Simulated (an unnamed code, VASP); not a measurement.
Zr in VASP and in the unnamed code

```
Zr
1.0
     3.16602    0.00000    0.00000
    -1.58301    2.74186    0.00000
     0.00000    0.00000    5.04193
Zr
2
Direct
  0.66667 0.33333 0.75000
  0.33333 0.66667 0.25000
```

Alike in both runs: task single point; functional HSE06; k mesh 6 × 6 × 4; occupations fermi-dirac, width 0.05 eV; no spin polarisation.

|  | VASP | unnamed code |
| --- | --- | --- |
| version | VASP 6.6.1 | unnamed code |
| potentials or method | VASP PAW PBE potentials, release 64 (Zr_sv) | unnamed-code PAW |
| plane-wave cutoff (eV) | 520 | 420 |
| valence electrons in the cell | 24 | 24 |

|  | VASP | unnamed code | unnamed code less VASP |
| --- | --- | --- | --- |
| gap on the k mesh at the Fermi level (eV) | none | none | - |
| pressure (GPa) | 7.3 | 7.3 | -0.02 |
| traceless stress, the component that is largest in VASP (GPa) | -0.37 | -0.37 | -0.006 |

A gap of «none» marks a metal or a gap that the smearing closes.

The k mesh is coarse, so the values compare programs but aren't converged.

Cost of the runs:

|  | VASP | unnamed code |
| --- | --- | --- |
| wall time | not given | 21 s |
| run on | 1 core | 2 threads |
| processor | AMD EPYC 7R13 (Zen 3) | AMD EPYC 7R13 (Zen 3) |
| GPUs | none | 1 NVIDIA H100 GPU |
| launch command | `mpirun -np 1 vasp_std > vasp.out` | not recorded |

Each time is that of a single run on a shared host, so it is rough. A run may also have computed things that aren't shown. The unnamed code was a development build.
